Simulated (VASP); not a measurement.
# ZnO (P6_3mc) in VASP: relaxation of cell and atoms with PBE

Aim: the relaxation of cell and atoms of ZnO with PBE.

Everything below comes from runs of VASP 6.6.1. Logs are shortened: lines on timing, memory, paths and dates and some standing lists are left out, and cuts for length are marked.

### Step 1. The cell of the first run

The structure is hexagonal, space group P6_3mc (No. 186). The conventional cell has a = 3.280 Å, b = 3.280 Å, c = 5.293 Å, α = 90.00°, β = 90.00°, γ = 120.00°. Within 2.6 Å of Zn (site symmetry 3m) lie 4 O at 2.00 to 2.01 Å. O (site symmetry 3m) has 4 Zn at 2.00 to 2.01 Å within 2.6 Å.

### Step 2. Relaxation of cell and atoms, PBE

INCAR

```
PREC = Accurate
ENCUT = 600
EDIFF = 1E-6
ISMEAR = 0
SIGMA = 0.01
LREAL = False
LASPH = True
NELM = 100
ALGO = Normal
ISIF = 3
LWAVE = False
LCHARG = False
GGA = PE
IBRION = 2
NSW = 80
EDIFFG = -0.001
```

KPOINTS

```
regular mesh
0
Gamma
  12 12 6
```

POSCAR

```
ZnO
1.0
    3.2795288179      0.0000000000      0.0000000000
   -1.6397644089      2.8401552687      0.0000000000
    0.0000000000      0.0000000000      5.2929053609
Zn O
2 2
Direct
    0.3333333333      0.6666666667      0.0014933897
    0.6666666667      0.3333333333      0.5014933897
    0.3333333333      0.6666666667      0.3806066003
    0.6666666667      0.3333333333      0.8806066003
```

Potentials or basis: VASP PAW PBE potentials, release 64 (Zn, O).

On the command line:

```
$ cat potpaw_PBE.64/Zn/POTCAR potpaw_PBE.64/O/POTCAR > POTCAR
$ mpirun -np 1 vasp_std > vasp.out
```

OUTCAR:

```text
PREC = Accurate
   ENCUT = 600
   EDIFF = 1E-6
   ISMEAR = 0
   LREAL = False
   LASPH = True
   NELM = 100
   ISIF = 3
   GGA = PE
   IBRION = 2
   NSW = 80
   EDIFFG = -0.001

 ion  position               nearest neighbor table
   1  0.333  0.667  0.001-   4 2.00   4 2.00   4 2.00   3 2.01
   2  0.667  0.333  0.501-   3 2.00   3 2.00   3 2.00   4 2.01
   3  0.333  0.667  0.381-   2 2.00   2 2.00   2 2.00   1 2.01
   4  0.667  0.333  0.881-   1 2.00   1 2.00   1 2.00   2 2.01

  LATTYP: Found a hexagonal cell.
 ALAT       =     3.2795288179
 C/A-ratio  =     1.6139225037

  Lattice vectors:

 A1 = (   3.2795288179,   0.0000000000,   0.0000000000)
 A2 = (  -1.6397644089,   2.8401552687,   0.0000000000)
 A3 = (   0.0000000000,   0.0000000000,   5.2929053609)

Analysis of symmetry for initial positions (statically):
=====================================================================
 Subroutine PRICEL returns:
 Original cell was already a primitive cell.

 Routine SETGRP: Setting up the symmetry group for a
 hexagonal supercell.

 Subroutine GETGRP returns: Found 12 space group operations
 (whereof  6 operations were pure point group operations)
 out of a pool of 24 trial point group operations.

The static configuration has the point symmetry C_3v.
 The point group associated with its full space group is C_6v.

Analysis of symmetry for dynamics (positions and initial velocities):
=====================================================================
 Subroutine PRICEL returns:
 Original cell was already a primitive cell.

 Routine SETGRP: Setting up the symmetry group for a
 hexagonal supercell.

 Subroutine GETGRP returns: Found 12 space group operations
 (whereof  6 operations were pure point group operations)
 out of a pool of 24 trial point group operations.

The dynamic configuration has the point symmetry C_3v.
 The point group associated with its full space group is C_6v.

 Subroutine INISYM returns: Found 12 space group operations
 (whereof  6 operations are pure point group operations),
 and found     1 'primitive' translations

----------------------------------------------------------------------------------------

                                     Primitive cell

  volume of cell :      49.3001

  direct lattice vectors                    reciprocal lattice vectors
     3.279528818  0.000000000  0.000000000     0.304921852  0.176046713  0.000000000
    -1.639764409  2.840155269  0.000000000     0.000000000  0.352093426  0.000000000
     0.000000000  0.000000000  5.292905361     0.000000000  0.000000000  0.188932152

  length of vectors
     3.279528818  3.279528818  5.292905361     0.352093426  0.352093426  0.188932152

  position of ions in fractional coordinates (direct lattice)
     0.333333333  0.666666667  0.001493390
     0.666666667  0.333333333  0.501493390
     0.333333333  0.666666667  0.380606600
     0.666666667  0.333333333  0.880606600

  ion indices of the primitive-cell ions
   primitive index   ion index
                 1           1
                 2           2
                 3           3
                 4           4

----------------------------------------------------------------------------------------

 KPOINTS: regular mesh

Automatic generation of k-mesh.
 Grid dimensions read from file:
 generate k-points for:   12   12    6

 Generating k-lattice:

  Cartesian coordinates                     Fractional coordinates (reciprocal lattice)
     0.025410154  0.014670559  0.000000000     0.083333333  0.000000000  0.000000000
     0.000000000  0.029341119  0.000000000     0.000000000  0.083333333  0.000000000
     0.000000000  0.000000000  0.031488692     0.000000000  0.000000000  0.166666667

  Length of vectors
     0.029341119  0.029341119  0.031488692

  Shift w.r.t. Gamma in fractional coordinates (k-lattice)
     0.000000000  0.000000000  0.000000000

 Subroutine IBZKPT returns following result:
 ===========================================

 Found     76 irreducible k-points:

 Following reciprocal coordinates:
            Coordinates               Weight
  0.000000  0.000000  0.000000      1.000000
  0.083333 -0.000000  0.000000      6.000000
  0.166667 -0.000000  0.000000      6.000000
  0.250000 -0.000000  0.000000      6.000000
  0.333333 -0.000000  0.000000      6.000000
  0.416667 -0.000000  0.000000      6.000000
[... 16 lines left out ...]
  0.250000 -0.000000  0.166667     12.000000
  0.333333 -0.000000  0.166667     12.000000
 [... further k-points ...]
   k-points           NKPTS =     76   k-points in BZ     NKDIM =     76   number of bands    NBANDS=     22
   number of dos      NEDOS =    301   number of ions     NIONS =      4
   total plane-waves  NPLWV =  32928
   dimension x,y,z NGX =    28 NGY =   28 NGZ =   42
   dimension x,y,z NGXF=    56 NGYF=   56 NGZF=   84
   ions per type =               2   2
   NGX,Y,Z   is equivalent  to a cutoff of  14.19, 14.19, 13.19 a.u.
   NGXF,Y,Z  is equivalent  to a cutoff of  28.39, 28.39, 26.38 a.u.
 SYSTEM =  unknown system
   PREC   = accura    normal or accurate (medium, high low for compatibility)
   ISTART =      0    job   : 0-new  1-cont  2-samecut
   ICHARG =      2    charge: 1-file 2-atom 10-const
   ISPIN  =      1    spin polarized calculation?
   LNONCOLLINEAR =      F non collinear calculations
   LSORBIT =      F    spin-orbit coupling
   LASPH  =      T    aspherical Exc in radial PAW
   ENCUT  =  600.0 eV  44.10 Ry    6.64 a.u.   6.55  6.55 10.57*2*pi/ulx,y,z
   NELM   =    100;   NELMIN=  2; NELMDL= -5     # of ELM steps
   EDIFF  = 0.1E-05   stopping-criterion for ELM
   LREAL  =      F    real-space projection
   EDIFFG = -.1E-02   stopping-criterion for IOM
   NSW    =     80    number of steps for IOM
   IBRION =      2    ionic relax: 0-MD 1-quasi-New 2-CG
   NFREE  =      1    steps in history (QN), initial steepest desc. (CG)
   ISIF   =      3    stress and relaxation
   ISYM   =      2    0-nonsym 1-usesym 2-fastsym
   POTIM  = 0.5000    time-step for ionic-motion
   TEBEG  =    0.0;   TEEND  =   0.0 temperature during run
   PSTRESS=    0.0 pullay stress
   NELECT =      36.0000    total number of electrons
   NUPDOWN=      -1.0000    fix difference up-down
   EMIN   =  10.00;   EMAX   =-10.00  energy-range for DOS
   EFERMI =   0.00;   METHOD = LEGACY
   ISMEAR =     0;   SIGMA  =   0.01  broadening in eV -4-tet -1-fermi 0-gaus
   EFERMI_NEDOS =   21; number of points for ismear=-14 and -15
   IALGO  =     38    algorithm
   IMIX   =      4    mixing-type and parameters
     AMIX     =   0.40;   BMIX     =  1.00
     AMIX_MAG =   1.60;   BMIX_MAG =  1.00
  volume/ion in A,a.u.               =      12.33        83.17
  Fermi-wavevector in a.u.,A,eV,Ry     =   1.474211  2.785856 29.569533  2.173299
  Thomas-Fermi vector in A             =   2.589010
   LORBIT       =      0    0 simple, 1 ext, 2 COOP (PROOUT), +10 PAW based schemes
   GGA     = PE    functional components
   LHFCALC =     F    Hartree Fock is set to
   AEXX    =    0.0000 exact exchange contribution
   IVDW    =     0    specifies the selected vdW correction
   LEPSILON=     F    determine dielectric tensor
   LRPA    =     F    only Hartree local field effects (RPA)
 conjugate gradient relaxation of ions
 non-spin polarized calculation
 Gauss-broadening in eV      SIGMA  =   0.01
  energy-cutoff  :      600.00
  volume of cell :       49.30
 maximum number of plane-waves:      1677
 NGX is ok and might be reduce to    28

--------------------------------------- Ionic step        1  -------------------------------------------

 number of electron      36.0000012 magnetization

 Free energy of the ion-electron system (eV)
  ---------------------------------------------------
  ext. energy  EPLUGINS =         0.00000000
  ---------------------------------------------------
  free energy    TOTEN  =       -17.86474319 eV

  energy without entropy =      -17.86474319  energy(sigma->0) =      -17.86474319

------------------------ aborting loop because EDIFF is reached ----------------------------------------

  FORCE on cell =-STRESS in cart. coord.  units (eV):
  Direction    XX          YY          ZZ          XY          YZ          ZX
  --------------------------------------------------------------------------------------
  -------------------------------------------------------------------------------------
  Total        0.2351507      0.2351507      0.2331333      0.0000000      0.0000000      0.0000000
  in kB        7.6420395      7.6420395      7.5764752      0.0000000      0.0000000      0.0000000
  external PRESSURE =       7.6201848 kB  Pullay stress =       0.0000000 kB
[... 137 lines left out ...]
  energy  without entropy=      -17.8653691870  energy(sigma->0) =      -17.86536919

--------------------------------------- Ionic step        5  -------------------------------------------

 number of electron      36.0000012 magnetization

 Free energy of the ion-electron system (eV)
  ---------------------------------------------------
  ext. energy  EPLUGINS =         0.00000000
  ---------------------------------------------------
  free energy    TOTEN  =       -17.86536325 eV

  energy without entropy =      -17.86536325  energy(sigma->0) =      -17.86536325

 E-fermi :   0.9148     XC(G=0): -10.6990

 val. band max:        0.8501846598   @ k =   0.0000   0.0000   0.0000
 cond. band min:       1.5714623534   @ k =   0.0000   0.0000   0.0000
 fundamental gap:      0.7212776936
 Fermi energy:         0.9148246211

 k-point     1 :       0.0000    0.0000    0.0000
  band No.  band energies     occupation
      1     -16.9296      2.00000
      2     -16.2696      2.00000
      3      -4.6645      2.00000
      4      -4.6645      2.00000
      5      -4.6254      2.00000
      6      -4.4948      2.00000
[... 574 lines left out ...]
      6      -4.2885      2.00000
[... 14 lines left out ...]
     21       9.0144      0.00000
     22       9.5628      0.00000

 [... further k-points ...]

------------------------ aborting loop because EDIFF is reached ----------------------------------------

  FORCE on cell =-STRESS in cart. coord.  units (eV):
  Direction    XX          YY          ZZ          XY          YZ          ZX
  --------------------------------------------------------------------------------------
  -------------------------------------------------------------------------------------
  Total        0.0024039      0.0024039      0.0031007      0.0000000      0.0000000      0.0000000
  in kB        0.0777293      0.0777293      0.1002608      0.0000000      0.0000000      0.0000000
  external PRESSURE =       0.0852398 kB  Pullay stress =       0.0000000 kB
[... 19 lines left out ...]
  FREE ENERGIE OF THE ION-ELECTRON SYSTEM (eV)
  ---------------------------------------------------
  free  energy   TOTEN  =       -17.8653632507 eV

  energy  without entropy=      -17.8653632507  energy(sigma->0) =      -17.86536325

 reached required accuracy - stopping structural energy minimisation
```

It took 3.9 min on 1 thread of Intel Xeon Platinum 8488C (Sapphire Rapids), shared host; peak memory 0.24 GiB.

Results:

- Free energy: -17.8654 eV
- Relaxed volume: 12.39 Å³/atom
- Relaxed cell: a = 3.285 Å, b = 3.285 Å, c = 5.302 Å, α = 90.00°, β = 90.00°, γ = 120.00°
- Space group after relaxing (to 0.1 Å): P6_3mc (No. 186)
- Energy gained by relaxing: 0.2 meV/atom
- Ionic steps: 5
- Pressure after relaxing: 0.0 GPa
- Band gap on the k mesh: 0.72 eV

Step by step:
```csv
step,energy change (eV),largest force (eV/Å),pressure (GPa),volume (Å³)
1,0.0000,0.0008,0.76,49.30
2,-0.0005,0.0001,-0.41,49.72
3,-0.0006,0.0002,0.02,49.57
4,-0.0006,0.0002,-0.06,49.58
5,-0.0006,0.0004,0.01,49.55
```

Final structure:
```xyz
4
Lattice="3.2850 0.0000 0.0000 -1.6425 2.8449 0.0000 0.0000 0.0000 5.3019" Properties=species:S:1:pos:R:3 pbc="T T T"
Zn    0.0000    1.8966    0.0080
Zn    1.6425    0.9483    2.6589
O     0.0000    1.8966    2.0179
O     1.6425    0.9483    4.6688
```

Caveat: semilocal functionals underestimate gaps, and a narrow one can read as zero.
